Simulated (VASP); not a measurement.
# Ho2O in VASP: notebook, part 2 of 2

VASP 6.6.1. The steps go on from the part before.

**3. Single point, PBE**

This run uses another cell than the first one: it holds 12 atoms, not 6.

The input, INCAR:

```
PREC = Accurate
ENCUT = 600
EDIFF = 1E-6
ISMEAR = 0
SIGMA = 0.2
LREAL = F
LASPH = T
NELM = 200
ALGO = Normal
ISIF = 2
LWAVE = F
LCHARG = F
GGA = PE
NBANDS = 60
GGA_COMPAT = F
LMAXMIX = 6
```

The input, KPOINTS:

```
Automatic mesh
0
Gamma
  6 6 1
```

The input, POSCAR:

```
Ho2O
1.0
    3.7067596975     -0.0001667694     -0.0037976508
   -0.0001826300      3.7053106478      0.0012545835
   -0.0215728492      0.0067665428     20.9357878512
Ho O
8 4
Direct
    0.5040835665      0.0015941973      0.0572075352
    0.4938848247     -0.0027172724      0.5568122880
    0.5043561604     -0.0007689429      0.3069491982
    0.5006312393      0.0011928888      0.8073604200
    0.0035605137      0.5000000847      0.1928495545
   -0.0015551431      0.5010998201      0.6931250435
   -0.0079729604      0.4980075325      0.4425949464
    0.0030984183      0.5017179224      0.9430689716
    0.0033959216     -0.0002754912      0.2500295186
   -0.0001755549      0.0009220672      0.7503059038
    0.5037171293      0.5017785782      0.0001094337
    0.4929758845      0.4974486154      0.4995871864
```

Potentials or basis: VASP PAW PBE potentials, release 64 (Ho_3, O), 4f in core.

Command:

```
> cat potpaw_PBE.64/Ho_3/POTCAR potpaw_PBE.64/O/POTCAR > POTCAR
> mpirun -np 1 vasp_std > vasp.out
```

OUTCAR:

```text
PREC = Accurate
   ENCUT = 600
   EDIFF = 1E-6
   ISMEAR = 0
   LREAL = F
   LASPH = T
   NELM = 200
   ISIF = 2
   GGA = PE

 ion  position               nearest neighbor table
   1  0.504  0.002  0.057-  11 2.20  11 2.20   8 3.55   8 3.55   8 3.55   8 3.55
   2  0.494  0.997  0.557-  12 2.21  12 2.21   7 3.55   7 3.55   7 3.55   7 3.55
   3  0.504  0.999  0.307-   9 2.20   9 2.20   5 3.54   5 3.55   5 3.55   5 3.55
   4  0.501  0.001  0.807-  10 2.20  10 2.21   6 3.55   6 3.55   6 3.55   6 3.55
   5  0.004  0.500  0.193-   9 2.21   9 2.21   3 3.54   3 3.55   3 3.55   3 3.55
   6  0.998  0.501  0.693-  10 2.21  10 2.21   4 3.55   4 3.55   4 3.55   4 3.55
   7  0.992  0.498  0.443-  12 2.20  12 2.21   2 3.55   2 3.55   2 3.55   2 3.55
   8  0.003  0.502  0.943-  11 2.20  11 2.20   1 3.55   1 3.55   1 3.55   1 3.55
   9  0.003  1.000  0.250-   3 2.20   3 2.20   5 2.21   5 2.21
  10  1.000  0.001  0.750-   4 2.20   4 2.21   6 2.21   6 2.21
  11  0.504  0.502  0.000-   8 2.20   1 2.20   1 2.20   8 2.20
  12  0.493  0.497  0.500-   7 2.20   7 2.21   2 2.21   2 2.21

  LATTYP: Found a triclinic cell.
 ALAT       =    20.9358000593
 B/A-ratio  =     0.1770537374
 C/A-ratio  =     0.1769844407
 COS(alpha) =     0.0000946262
 COS(beta)  =     0.0006618456
 COS(gamma) =     0.0020549619

  Lattice vectors:

 A1 = (   0.0215728492,  -0.0067665428, -20.9357878512)
 A2 = (   3.7067596975,  -0.0001667694,  -0.0037976508)
 A3 = (   0.0001826300,  -3.7053106478,  -0.0012545835)

Analysis of symmetry for initial positions (statically):
=====================================================================
 Subroutine PRICEL returns:
 Original cell was already a primitive cell.

 Routine SETGRP: Setting up the symmetry group for a
 triclinic supercell.

 Subroutine GETGRP returns: Found  1 space group operations
 (whereof  1 operations were pure point group operations)
 out of a pool of  2 trial point group operations.

[... 157 lines left out ...]
   IVDW    =     0    specifies the selected vdW correction
   LEPSILON=     F    determine dielectric tensor
   LRPA    =     F    only Hartree local field effects (RPA)
 non-spin polarized calculation
 Gauss-broadening in eV      SIGMA  =   0.20
  energy-cutoff  :      600.00
  volume of cell :      287.55
 maximum number of plane-waves:      9659
 NGX is ok and might be reduce to    30

 number of electron      95.9999995 magnetization

 Free energy of the ion-electron system (eV)
  ---------------------------------------------------
  ext. energy  EPLUGINS =         0.00000000
  ---------------------------------------------------
  free energy    TOTEN  =       -79.02638023 eV

  energy without entropy =      -78.83802567  energy(sigma->0) =      -78.93220295

 E-fermi :   3.2792     XC(G=0):  -9.7502

 val. band max:        3.2525500713   @ k =  -0.0000   0.3333   0.0000
 cond. band min:       3.2957206329   @ k =   0.1667   0.3333   0.0000
 fundamental gap:      0.0431705616
 Fermi energy:         3.2792439476

 k-point     1 :       0.0000    0.0000    0.0000
  band No.  band energies     occupation
      1     -21.5448      2.00000
      2     -21.5006      2.00000
      3     -21.5004      2.00000
      4     -21.4461      2.00000
      5     -21.0207      2.00000
      6     -21.0155      2.00000
[... 1249 lines left out ...]
     59       4.3416      0.00000
     60       4.3423      0.00000

------------------------ aborting loop because EDIFF is reached ----------------------------------------

  FORCE on cell =-STRESS in cart. coord.  units (eV):
  Direction    XX          YY          ZZ          XY          YZ          ZX
  --------------------------------------------------------------------------------------
  -------------------------------------------------------------------------------------
  Total        1.8608483      1.8176607      1.3846667     -0.0126054     -0.0124955      0.0280484
  in kB       10.3684468     10.1278099      7.7152138     -0.0702359     -0.0696235      0.1562824
  external PRESSURE =       9.4038235 kB  Pullay stress =       0.0000000 kB

 VOLUME and BASIS-vectors are now :
 -----------------------------------------------------------------------------
  energy-cutoff  :      600.00
  volume of cell :      287.55
      direct lattice vectors                 reciprocal lattice vectors
     3.706759697 -0.000166769 -0.003797651     0.269777687  0.000013203  0.000277983
    -0.000182630  3.705310648  0.001254584     0.000012053  0.269882935 -0.000087215
    -0.021572849  0.006766543 20.935787851     0.000048936 -0.000016170  0.047765156

 POSITION                                       TOTAL-FORCE (eV/Angst)
 -----------------------------------------------------------------------------------
      1.86728      0.00621      1.19577        -0.005223     -0.003085      0.130810
      1.81852      3.69893     11.65668         0.009952      0.002250      0.139065
      1.86272      3.70445      6.42556        -0.007873      0.000612      0.131168
      1.83830      0.00980     16.90083        -0.006523     -0.001816      0.124306
      0.00895      1.85396      4.03807         0.000088     -0.002539     -0.130095
      3.68595      1.86125     14.50796        -0.004322      0.002471     -0.139198
      3.66757      1.84810      9.26293         0.013476     -0.000236     -0.122148
     -0.00895      1.86540     19.74451        -0.003948     -0.000958     -0.128984
      0.00701      3.70598      5.23581         0.004410      0.000382     -0.010239
      3.68992      0.00833     15.70445         0.000386     -0.000270     -0.009009
      1.86706      1.85916      0.00101        -0.000005     -0.000767     -0.002696
      1.81647      1.84650     10.45800        -0.000416      0.003956      0.017021
 -----------------------------------------------------------------------------------
    total drift:                                0.000070     -0.000074      0.000360

  FREE ENERGIE OF THE ION-ELECTRON SYSTEM (eV)
  ---------------------------------------------------
  free  energy   TOTEN  =       -79.0263802317 eV

  energy  without entropy=      -78.8380256701  energy(sigma->0) =      -78.93220295
```

OSZICAR:

```text
N       E                     dE             d eps       ncg     rms          rms(c)
DAV:   1     0.143415429297E+04    0.14342E+04   -0.38724E+04  2552   0.169E+03
DAV:   2     0.212664778580E+03   -0.12215E+04   -0.11890E+04  3416   0.886E+02
[... 14 lines left out ...]
DAV:  17    -0.790263892804E+02    0.20284E-03   -0.15307E-03  3608   0.181E-01    0.798E-02
DAV:  18    -0.790264030194E+02   -0.13739E-04   -0.34921E-04  4264   0.962E-02    0.594E-02
DAV:  19    -0.790263958183E+02    0.72012E-05   -0.10408E-04  4064   0.581E-02    0.509E-02
DAV:  20    -0.790263827864E+02    0.13032E-04   -0.42987E-05  3792   0.363E-02    0.249E-02
DAV:  21    -0.790263815957E+02    0.11907E-05   -0.16424E-05  2680   0.218E-02    0.179E-02
DAV:  22    -0.790263800234E+02    0.15723E-05   -0.10210E-05  2036   0.197E-02    0.659E-03
DAV:  23    -0.790263802317E+02   -0.20829E-06   -0.17478E-06  1888   0.114E-02
   1 F= -.79026380E+02 E0= -.78932203E+02  d E =-.188355E+00
```

stdout:

```text
POSCAR found type information on POSCAR HoO
 POSCAR found :  2 types and      12 ions
 scaLAPACK will be used
 LDA part: xc-table for (Slater+PW92), standard interpolation
 POSCAR, INCAR and KPOINTS ok, starting setup
 FFT: planning ... GRIDC
 FFT: planning ... GRID_SOFT
 FFT: planning ... GRID
 WAVECAR not read
 entering main loop
```

Wall time 9.6 min (1 thread of Intel Xeon 6975P-C (Granite Rapids), shared host); peak memory 0.57 GiB.

What came out:

```yaml
Free_energy: -79.0264 eV
Pressure: 0.9 GPa
Largest_force: 0.139 eV/Å
Band_gap_on_the_k_mesh: zero (bands 48 and 49 overlap by 0.11 eV)
```

Forces in eV/Å, atoms in the order of the input:
```
Ho  -0.005 -0.003  0.131
Ho   0.010  0.002  0.139
Ho  -0.008  0.001  0.131
Ho  -0.007 -0.002  0.124
Ho   0.000 -0.003 -0.130
Ho  -0.004  0.002 -0.139
Ho   0.013  0.000 -0.122
Ho  -0.004 -0.001 -0.129
O    0.004  0.000 -0.010
O    0.000  0.000 -0.009
O    0.000 -0.001 -0.003
O    0.000  0.004  0.017
```

Levels at points of the mesh, in eV from the Fermi level:
| k point | band 46 | band 47 | band 48 | band 49 | band 50 | band 51 |
| --- | --- | --- | --- | --- | --- | --- |
| (0.00, 0.00, 0.00) | -1.13 | -1.13 | -0.82 | 0.65 | 0.66 | 0.70 |
| (0.50, 0.00, 0.00) | -0.83 | -0.70 | -0.70 | 0.28 | 0.33 | 0.44 |
| (0.00, 0.50, 0.00) | -0.83 | -0.70 | -0.70 | 0.30 | 0.31 | 0.45 |
| (0.50, 0.50, 0.00) | -0.04 | 0.07 | 0.07 | 0.08 | 0.08 | 0.23 |

Caveat: spin-orbit coupling is left out, which moves the levels of the heavy elements; the 4f electrons are frozen in the core, so they carry no moment and show no levels; the run has no spin polarisation. With open d or f shells a metallic result of PBE can be an artefact of self-interaction; +U or a hybrid may open a gap.

**4. Relaxation of shape and atoms at fixed volume, PBE (23.24 Å³/atom)**

This run uses another cell than the first one, of 23.24 Å³/atom.

The input, INCAR:

```
SYSTEM = Ho2O
ALGO = Normal ; EDIFF = 1E-7
EDIFFG = -0.01 ; ENCUT = 600
GGA = PE ; GGA_COMPAT = .FALSE.
IBRION = 2 ; ISIF = 4
ISMEAR = 0 ; LASPH = .TRUE.
LCHARG = .FALSE. ; LMAXMIX = 6
LREAL = .FALSE. ; LWAVE = .FALSE.
NELM = 200 ; NELMIN = 4
NSW = 50 ; PREC = Accurate
SIGMA = 0.1
```

The input, KPOINTS:

```
k-points
0
G
  8 8 4
  0 0 0
```

The input, POSCAR:

```
Ho2O
1.0
    3.6722893572      0.0000000000      0.0000000000
    0.0000000000      3.6722893572      0.0000000000
    0.0000000000      0.0000000000     10.3401899935
Ho O
4 2
Direct
    0.5000000000      0.0000000000      0.1142347172
    0.5000000000      0.0000000000      0.6142347172
    0.0000000000      0.5000000000      0.3857652828
    0.0000000000      0.5000000000      0.8857652828
    0.0000000000      0.0000000000      0.5000000000
    0.5000000000      0.5000000000      0.0000000000
```

Command:

```
> cat potpaw_PBE.64/Ho_3/POTCAR potpaw_PBE.64/O/POTCAR > POTCAR
> mpirun -np 1 vasp_std > vasp.out
```

Run time: 8.5 min. Hardware: 1 thread of Intel Xeon 6975P-C (Granite Rapids), shared host; peak memory 0.39 GiB.

The run converged. Its results:

```
Free energy                  : -39.4655 eV
Energy gained by relaxing    : 3.5 meV/atom
Ionic steps                  : 6
Pressure after relaxing      : 2.5 GPa
Largest force after relaxing : 0.008 eV/Å
Band gap on the k mesh       : zero (bands 24 and 25 overlap by 0.17 eV)
```

Forces on the atoms (eV/Å):
```
Ho   0.000  0.000 -0.008
Ho   0.000  0.000 -0.008
Ho   0.000  0.000  0.008
Ho   0.000  0.000  0.008
O    0.000  0.000  0.000
O    0.000  0.000  0.000
```

The path:
| step | energy change (eV) | largest force (eV/Å) | pressure (GPa) | volume (Å³) |
| --- | --- | --- | --- | --- |
| 1 | 0.0000 | 0.3689 | 3.48 | 139.44 |
| 2 | -0.0181 | 0.1299 | 2.83 | 139.44 |
| 3 | -0.0206 | 0.0069 | 2.52 | 139.44 |
| 4 | -0.0206 | 0.0002 | 2.50 | 139.44 |
| 5 | -0.0208 | 0.0019 | 2.49 | 139.44 |
| 6 | -0.0208 | 0.0081 | 2.49 | 139.44 |

Final structure:
```yaml
crystal:
  lattice:
    - [3.66944, 0.00000, 0.00000]
    - [0.00000, 3.66944, 0.00000]
    - [0.00000, 0.00000, 10.35623]
  atoms:
    - { symbol: Ho, position: [0.50000, 0.00000, 0.11709] }
    - { symbol: Ho, position: [0.50000, 0.00000, 0.61709] }
    - { symbol: Ho, position: [0.00000, 0.50000, 0.38291] }
    - { symbol: Ho, position: [0.00000, 0.50000, 0.88291] }
    - { symbol: O, position: [0.00000, 0.00000, 0.50000] }
    - { symbol: O, position: [0.50000, 0.50000, 0.00000] }
```

Levels at points of the mesh, in eV from the Fermi level:
| k point | band 21 | band 22 | band 23 | band 24 | band 25 | band 26 | band 27 | band 28 |
| --- | --- | --- | --- | --- | --- | --- | --- | --- |
| (0.00, 0.00, 0.00) | -4.01 | -2.27 | -2.14 | -0.88 | 0.81 | 1.21 | 1.34 | 2.77 |
| (0.50, 0.00, 0.00) | -1.54 | -1.54 | -0.78 | -0.78 | 0.56 | 0.56 | 1.84 | 1.84 |
| (0.50, 0.50, 0.00) | -0.63 | -0.63 | 0.00 | 0.00 | 0.20 | 0.20 | 0.30 | 0.30 |
| (0.00, 0.00, 0.50) | -3.45 | -3.45 | -1.14 | -1.14 | 0.70 | 0.70 | 2.49 | 2.49 |
| (0.50, 0.00, 0.50) | -1.58 | -1.58 | -0.65 | -0.65 | 0.41 | 0.41 | 1.77 | 1.77 |
| (0.50, 0.50, 0.50) | -0.64 | -0.64 | 0.09 | 0.09 | 0.09 | 0.09 | 0.31 | 0.31 |

Caveat: spin-orbit coupling is left out, which moves the levels of the heavy elements; the 4f electrons are frozen in the core, so they carry no moment and show no levels; the run has no spin polarisation.

**5. Overview**

| task | cell | k mesh | smearing | gap on the mesh (eV) | pressure (GPa) | largest force (eV/Å) |
| --- | --- | --- | --- | --- | --- | --- |
| single point | a = 3.716, b = 3.716, c = 10.496 Å, 6 atoms, atomic positions A | 4 × 4 × 2 | gaussian 0.2 eV | none | 0.9 | 0.14 |
| single point | a = 3.707, b = 3.705, c = 20.936 Å, angles 90.0, 90.1, 90.0°, 12 atoms, atomic positions B | 6 × 6 × 1 | gaussian 0.2 eV | none | 0.9 | 0.14 |
| relaxation of shape and atoms at fixed volume | relaxed from a = 3.672, b = 3.672, c = 10.340 Å, 6 atoms, atomic positions A | 8 × 8 × 4 | gaussian 0.1 eV | none | 2.5 | 0.01 |

Alike in all rows: level PBE; potentials or basis VASP PAW PBE potentials, release 64 (Ho_3, O), 4f in core; no spin polarisation; cutoff (eV) 600.

Caveats: some runs use coarse meshes; spin-orbit coupling is left out, which moves the levels of the heavy elements; the 4f electrons are frozen in the core, so they carry no moment and show no levels; the run has no spin polarisation.

Absolute energies hang on the potentials; compare differences alone.
